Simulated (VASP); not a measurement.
# ScPd (Pm-3m) in VASP: further runs

Runs on ScPd. Level: LDA. Tasks: single point, relaxation of cell and atoms.

Everything below comes from runs of VASP 6.6.1. Logs are shortened: lines on timing, memory, paths and dates and some standing lists are left out, and cuts for length are marked.

**1. The cell of the first run**

It takes space group Pm-3m (No. 221, cubic). Conventional cell: a = 3.231 Å, b = 3.231 Å, c = 3.231 Å, α = 90.00°, β = 90.00°, γ = 90.00°. Sc (site symmetry m-3m) has 8 Pd at 2.80 Å and 6 Sc at 3.23 Å within 3.7 Å. Pd (site symmetry m-3m) has 8 Sc at 2.80 Å and 6 Pd at 3.23 Å within 3.7 Å.

**2. Single point, LDA**

Input file INCAR:

```
PREC     = Accurate       # precision mode
ENCUT    = 520            # plane-wave cutoff, eV
EDIFF    = 1E-6           # SCF threshold, eV
ISMEAR   = -1             # smearing method
SIGMA    = 0.15           # smearing width, eV
LREAL    = F              # projectors in reciprocal space
LASPH    = T              # aspherical terms in the spheres
NELM     = 80             # most SCF steps
ALGO     = Fast           # electronic algorithm
ISIF     = 2              # what is computed and relaxed
LWAVE    = F              # write WAVECAR
LCHARG   = F              # write CHGCAR
NBANDS   = 18             # bands
```

Input file KPOINTS:

```
Automatic mesh
0
Gamma
  12 12 12
```

Input file POSCAR:

```
ScPd
1.0
    3.2308820288      0.0000000000      0.0000000000
    0.0000000000      3.2308820288      0.0000000000
    0.0000000000      0.0000000000      3.2308820288
Sc Pd
1 1
Direct
    0.5000000000      0.5000000000      0.5000000000
    0.0000000000      0.0000000000      0.0000000000
```

Potentials or basis: VASP PAW LDA potentials, release 64 (Sc_sv, Pd).

Command:

```
$ cat potpaw_LDA.64/Sc_sv/POTCAR potpaw_LDA.64/Pd/POTCAR > POTCAR
$ mpirun -np 1 vasp_std > vasp.out
```

OUTCAR:

```text
PREC = Accurate
   ENCUT = 520
   EDIFF = 1E-6
   ISMEAR = -1
   LREAL = F
   LASPH = T
   NELM = 80
   ISIF = 2

 ion  position               nearest neighbor table
   1  0.500  0.500  0.500-   2 2.80   2 2.80   2 2.80   2 2.80   2 2.80   2 2.80   2 2.80   2 2.80

   2  0.000  0.000  0.000-   1 2.80   1 2.80   1 2.80   1 2.80   1 2.80   1 2.80   1 2.80   1 2.80

  LATTYP: Found a simple cubic cell.
 ALAT       =     3.2308820288

  Lattice vectors:

 A1 = (   3.2308820288,   0.0000000000,   0.0000000000)
 A2 = (   0.0000000000,   3.2308820288,   0.0000000000)
 A3 = (   0.0000000000,   0.0000000000,   3.2308820288)

Analysis of symmetry for initial positions (statically):
=====================================================================
 Subroutine PRICEL returns:
 Original cell was already a primitive cell.

 Routine SETGRP: Setting up the symmetry group for a
 simple cubic supercell.

 Subroutine GETGRP returns: Found 48 space group operations
 (whereof 48 operations were pure point group operations)
 out of a pool of 48 trial point group operations.

The static configuration has the point symmetry O_h .

Analysis of symmetry for dynamics (positions and initial velocities):
=====================================================================
 Subroutine PRICEL returns:
 Original cell was already a primitive cell.

 Routine SETGRP: Setting up the symmetry group for a
 simple cubic supercell.

 Subroutine GETGRP returns: Found 48 space group operations
 (whereof 48 operations were pure point group operations)
 out of a pool of 48 trial point group operations.

The dynamic configuration has the point symmetry O_h .

 Subroutine INISYM returns: Found 48 space group operations
 (whereof 48 operations are pure point group operations),
 and found     1 'primitive' translations

----------------------------------------------------------------------------------------

                                     Primitive cell

  volume of cell :      33.7259

  direct lattice vectors                    reciprocal lattice vectors
     3.230882029  0.000000000  0.000000000     0.309513003  0.000000000  0.000000000
     0.000000000  3.230882029  0.000000000     0.000000000  0.309513003  0.000000000
[... 79 lines left out ...]
   ISPIN  =      1    spin polarized calculation?
   LNONCOLLINEAR =      F non collinear calculations
   LSORBIT =      F    spin-orbit coupling
   LASPH  =      T    aspherical Exc in radial PAW
   ENCUT  =  520.0 eV  38.22 Ry    6.18 a.u.   6.01  6.01  6.01*2*pi/ulx,y,z
   NELM   =     80;   NELMIN=  2; NELMDL= -5     # of ELM steps
   EDIFF  = 0.1E-05   stopping-criterion for ELM
   LREAL  =      F    real-space projection
   EDIFFG = 0.1E-04   stopping-criterion for IOM
   NSW    =      0    number of steps for IOM
   IBRION =     -1    ionic relax: 0-MD 1-quasi-New 2-CG
   NFREE  =      0    steps in history (QN), initial steepest desc. (CG)
   ISIF   =      2    stress and relaxation
   ISYM   =      2    0-nonsym 1-usesym 2-fastsym
   POTIM  = 0.5000    time-step for ionic-motion
   TEBEG  =    0.0;   TEEND  =   0.0 temperature during run
   PSTRESS=    0.0 pullay stress
   NELECT =      21.0000    total number of electrons
   NUPDOWN=      -1.0000    fix difference up-down
   EMIN   =  10.00;   EMAX   =-10.00  energy-range for DOS
   EFERMI =   0.00;   METHOD = LEGACY
   ISMEAR =    -1;   SIGMA  =   0.15  broadening in eV -4-tet -1-fermi 0-gaus
   EFERMI_NEDOS =   21; number of points for ismear=-14 and -15
   IALGO  =     68    algorithm
   IMIX   =      4    mixing-type and parameters
     AMIX     =   0.40;   BMIX     =  1.00
     AMIX_MAG =   1.60;   BMIX_MAG =  1.00
  volume/ion in A,a.u.               =      16.86       113.80
  Fermi-wavevector in a.u.,A,eV,Ry     =   1.397956  2.641754 26.589606  1.954281
  Thomas-Fermi vector in A             =   2.521161
   LORBIT       =      0    0 simple, 1 ext, 2 COOP (PROOUT), +10 PAW based schemes
   GGA     = CA    functional components
   LHFCALC =     F    Hartree Fock is set to
   AEXX    =    0.0000 exact exchange contribution
   IVDW    =     0    specifies the selected vdW correction
   LEPSILON=     F    determine dielectric tensor
   LRPA    =     F    only Hartree local field effects (RPA)
 non-spin polarized calculation
 RMM-DIIS sequential band-by-band and
  energy-cutoff  :      520.00
  volume of cell :       33.73
 maximum number of plane-waves:       931
   NGX = 13   NGY = 13   NGZ = 13

 number of electron      20.9999996 magnetization

 Free energy of the ion-electron system (eV)
  ---------------------------------------------------
  ext. energy  EPLUGINS =         0.00000000
  ---------------------------------------------------
  free energy    TOTEN  =       -15.09226439 eV

  energy without entropy =      -14.98489804  energy(sigma->0) =      -15.03858121

 E-fermi :   7.7625     XC(G=0): -12.2724

 val. band max:        7.7574999363   @ k =   0.5000   0.5000   0.1667
 cond. band min:       7.7895520264   @ k =   0.4167   0.0000   0.0000
 fundamental gap:      0.0320520900
 Fermi energy:         7.7624963385

 k-point     1 :       0.0000    0.0000    0.0000
  band No.  band energies     occupation
      1     -41.3340      2.00000
      2     -20.1993      2.00000
      3     -20.1993      2.00000
      4     -20.1993      2.00000
      5       0.7849      2.00000
      6       2.7499      2.00000
[... 481 lines left out ...]
      5       2.8814      2.00000
      6       3.0506      2.00000
[... 10 lines left out ...]
     17      16.2021      0.00000
     18      18.0441      0.00000

 [... further k-points ...]

------------------------ aborting loop because EDIFF is reached ----------------------------------------

  FORCE on cell =-STRESS in cart. coord.  units (eV):
  Direction    XX          YY          ZZ          XY          YZ          ZX
  --------------------------------------------------------------------------------------
  -------------------------------------------------------------------------------------
  Total        0.1095587      0.1095587      0.1095587     -0.0000000     -0.0000000      0.0000000
  in kB        5.2046804      5.2046804      5.2046804     -0.0000000     -0.0000000      0.0000000
  external PRESSURE =       5.2046804 kB  Pullay stress =       0.0000000 kB

 VOLUME and BASIS-vectors are now :
 -----------------------------------------------------------------------------
  energy-cutoff  :      520.00
  volume of cell :       33.73
      direct lattice vectors                 reciprocal lattice vectors
     3.230882029  0.000000000  0.000000000     0.309513003  0.000000000  0.000000000
     0.000000000  3.230882029  0.000000000     0.000000000  0.309513003  0.000000000
     0.000000000  0.000000000  3.230882029     0.000000000  0.000000000  0.309513003

 POSITION                                       TOTAL-FORCE (eV/Angst)
 -----------------------------------------------------------------------------------
      1.61544      1.61544      1.61544         0.000000      0.000000      0.000000
      0.00000      0.00000      0.00000         0.000000      0.000000      0.000000
 -----------------------------------------------------------------------------------
    total drift:                                0.000000      0.000000     -0.000000

  FREE ENERGIE OF THE ION-ELECTRON SYSTEM (eV)
  ---------------------------------------------------
  free  energy   TOTEN  =       -15.0922643891 eV

  energy  without entropy=      -14.9848980381  energy(sigma->0) =      -15.03858121
```

stdout:

```text
POSCAR found type information on POSCAR ScPd
 POSCAR found :  2 types and       2 ions
 scaLAPACK will be used
 LDA part: xc-table for (Slater(with rela. corr.)+CA(PZ))
 , standard interpolation
 POSCAR, INCAR and KPOINTS ok, starting setup
 FFT: planning ... GRIDC
 FFT: planning ... GRID_SOFT
 FFT: planning ... GRID
 WAVECAR not read
 entering main loop
```

It took 38 s on 1 thread of Intel Xeon Platinum 8259CL at 2.50GHz (Skylake/Cascade Lake), shared host; peak memory 0.16 GiB.

Results:

| Item | Value |
| --- | --- |
| Free energy | -15.0923 eV |
| Pressure | 0.5 GPa |
| Band gap on the k mesh | zero (an odd number of electrons rules out a gap without spin polarisation) |

**3. Relaxation of cell and atoms, LDA**

Input file INCAR:

```
SYSTEM = ScPd
ALGO = Normal
EDIFF = 1E-7
EDIFFG = -0.001
ENCUT = 600
IBRION = 2
ISIF = 3
ISMEAR = -1
LASPH = .True.
LCHARG = .False.
LREAL = .False.
LWAVE = .False.
NELM = 100
NSW = 80
PREC = Accurate
SIGMA = 0.15
```

Input file KPOINTS:

```
k-points
0
Gamma
  12 12 12
  0 0 0
```

Input file POSCAR:

```
ScPd
1.0
    3.2313078076      0.0000000000      0.0000000000
    0.0000000000      3.2313078076      0.0000000000
    0.0000000000      0.0000000000      3.2313078076
Sc Pd
1 1
Direct
    0.5000000000      0.5000000000      0.5000000000
    0.0000000000      0.0000000000      0.0000000000
```

Potentials or basis: VASP PAW LDA potentials, release 64 (Sc_sv, Pd).

Command:

```
$ cat potpaw_LDA.64/Sc_sv/POTCAR potpaw_LDA.64/Pd/POTCAR > POTCAR
$ mpirun -np 1 vasp_std > vasp.out
```

OUTCAR:

```text
SYSTEM = ScPd
   EDIFF = 1E-7
   EDIFFG = -0.001
   ENCUT = 600
   IBRION = 2
   ISIF = 3
   ISMEAR = -1
   LASPH = .True.
   LREAL = .False.
   NELM = 100
   NSW = 80
   PREC = Accurate

 ion  position               nearest neighbor table
   1  0.500  0.500  0.500-   2 2.80   2 2.80   2 2.80   2 2.80   2 2.80   2 2.80   2 2.80   2 2.80

   2  0.000  0.000  0.000-   1 2.80   1 2.80   1 2.80   1 2.80   1 2.80   1 2.80   1 2.80   1 2.80

  LATTYP: Found a simple cubic cell.
 ALAT       =     3.2313078076

  Lattice vectors:

 A1 = (   3.2313078076,   0.0000000000,   0.0000000000)
 A2 = (   0.0000000000,   3.2313078076,   0.0000000000)
 A3 = (   0.0000000000,   0.0000000000,   3.2313078076)

Analysis of symmetry for initial positions (statically):
=====================================================================
 Subroutine PRICEL returns:
[... 269 lines left out ...]
      7       2.7296      2.00000
      8       4.7057      2.00000
      9       4.7057      2.00000
     10       4.7057      2.00000
     11       8.9086      0.00071
     12       8.9086      0.00071
     13      11.1457      0.00000
     14      11.1457      0.00000
[... 377 lines left out ...]
      1     -41.3465      2.00000
      2     -20.4712      2.00000
      3     -20.4193      2.00000
      4     -20.2202      2.00000
      5       2.8561      2.00000
      6       3.0259      2.00000
      7       4.0048      2.00000
      8       4.1621      2.00000
      9       4.8414      2.00000
     10       6.0925      1.99996
     11       7.8766      0.51243
     12       8.9057      0.00072
     13       9.1974      0.00010
     14      10.4208      0.00000

 [... further k-points ...]

------------------------ aborting loop because EDIFF is reached ----------------------------------------

  FORCE on cell =-STRESS in cart. coord.  units (eV):
  Direction    XX          YY          ZZ          XY          YZ          ZX
  --------------------------------------------------------------------------------------
  -------------------------------------------------------------------------------------
  Total        0.0000043      0.0000043      0.0000043     -0.0000000      0.0000000     -0.0000000
  in kB        0.0002027      0.0002027      0.0002027     -0.0000000      0.0000000     -0.0000000
  external PRESSURE =       0.0002027 kB  Pullay stress =       0.0000000 kB
[... 17 lines left out ...]
  FREE ENERGIE OF THE ION-ELECTRON SYSTEM (eV)
  ---------------------------------------------------
  free  energy   TOTEN  =       -15.0924313399 eV

  energy  without entropy=      -14.9849730528  energy(sigma->0) =      -15.03870220

 reached required accuracy - stopping structural energy minimisation
```

OSZICAR:

```text
N       E                     dE             d eps       ncg     rms          rms(c)
DAV:   1     0.243421636746E+03    0.24342E+03   -0.11204E+04  2376   0.179E+03
[... 24 lines left out ...]
DAV:   1    -0.150960788431E+02   -0.38508E-02   -0.83232E-02  2520   0.408E+00    0.438E-01
DAV:   2    -0.150933807592E+02    0.26981E-02   -0.23245E-02  2490   0.147E+00    0.213E-01
DAV:   3    -0.150925216242E+02    0.85913E-03   -0.48637E-03  3614   0.984E-01    0.675E-02
DAV:   4    -0.150924324334E+02    0.89191E-04   -0.38273E-04  3060   0.205E-01    0.336E-02
DAV:   5    -0.150924320299E+02    0.40348E-06   -0.36229E-05  3222   0.586E-02    0.716E-03
DAV:   6    -0.150924313196E+02    0.71038E-06   -0.47581E-06  4134   0.293E-02    0.163E-03
DAV:   7    -0.150924313399E+02   -0.20309E-07   -0.74438E-08  1422   0.252E-03
   3 F= -.15092431E+02 E0= -.15038702E+02  d E =-.175198E-03
```

Wall time 1.9 min (1 thread of Intel Xeon Platinum 8259CL at 2.50GHz (Skylake/Cascade Lake), shared host); peak memory 0.19 GiB.

Results:

* Free energy: -15.0924 eV
* Relaxed volume: 16.93 Å³/atom
* Relaxed cell: a = 3.235 Å, b = 3.235 Å, c = 3.235 Å, α = 90.00°, β = 90.00°, γ = 90.00°
* Space group after relaxing (to 0.1 Å): Pm-3m (No. 221)
* Energy gained by relaxing: 0.1 meV/atom
* Ionic steps: 3
* Pressure after relaxing: 0.0 GPa
* Band gap on the k mesh: zero (an odd number of electrons rules out a gap without spin polarisation)

The path:
| step | energy change (eV) | largest force (eV/Å) | pressure (GPa) | volume (Å³) |
| --- | --- | --- | --- | --- |
| 1 | 0.0000 | 0.0000 | 0.48 | 33.74 |
| 2 | 0.0000 | 0.0000 | -0.49 | 33.99 |
| 3 | -0.0002 | 0.0000 | 0.00 | 33.86 |

Final structure:
```
Sc Pd
1.0
     3.23505    0.00000    0.00000
     0.00000    3.23505    0.00000
     0.00000    0.00000    3.23505
Sc Pd
1 1
Direct
  0.50000 0.50000 0.50000
  0.00000 0.00000 0.00000
```

The gap in the log of VASP goes by the Fermi energy; the results here count the filled bands.